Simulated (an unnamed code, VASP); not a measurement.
# Hf2Si in VASP and in the unnamed code

```
Hf Si
1.0
     0.00000    3.97465    3.97465
     3.97465    0.00000    3.97465
     3.97465    3.97465    0.00000
Hf Si
4 2
Direct
  0.62500 0.62500 0.62500
  0.12500 0.62500 0.62500
  0.62500 0.62500 0.12500
  0.62500 0.12500 0.62500
  0.00000 0.00000 0.00000
  0.25000 0.25000 0.25000
```

Alike in both runs: task single point; functional PBE; k mesh 8 × 8 × 8; occupations gaussian, width 0.1 eV; no spin polarisation.

|  | VASP | unnamed code |
| --- | --- | --- |
| version | VASP 6.6.1 | unnamed code |
| potentials or method | VASP PAW PBE potentials, release 64 (Hf_pv, Si), cutoff 500 eV | scalar-relativistic, plane waves, PAW |
| valence electrons in the cell | 48 | 112 |

VASP gave:

| Property | Result |
| --- | --- |
| gap on the k mesh at the Fermi level (eV) | none |
| pressure (GPa) | -0.4 |

Q: Which values does the unnamed code return?

A: gap on the k mesh at the Fermi level (eV): none; pressure (GPa): 0.0.

A gap of «none» marks a metal or a gap that the smearing closes. VASP's potentials hold 48 valence electrons a cell and the unnamed code's 112, so a difference there can come from the potentials and not from the codes.

Neither program's run includes spin-orbit coupling.

Cost of the runs:

|  | VASP | unnamed code |
| --- | --- | --- |
| wall time | not given | 12 s |
| run on | 1 core | 1 thread |
| processor | Intel Xeon 6975P-C (Granite Rapids) | Arm Neoverse V2 |
| launch command | `mpirun -np 1 vasp_std > vasp.out` | `dft run input.yaml --threads 1 --pin off --max-ram 2048MiB --backend cpu --events-out ev --progress --plain --runs-dir out` |

Each time is that of a single run on a host shared with other jobs, which can slow it. A time includes anything else that the run computed. The unnamed code was a development build.
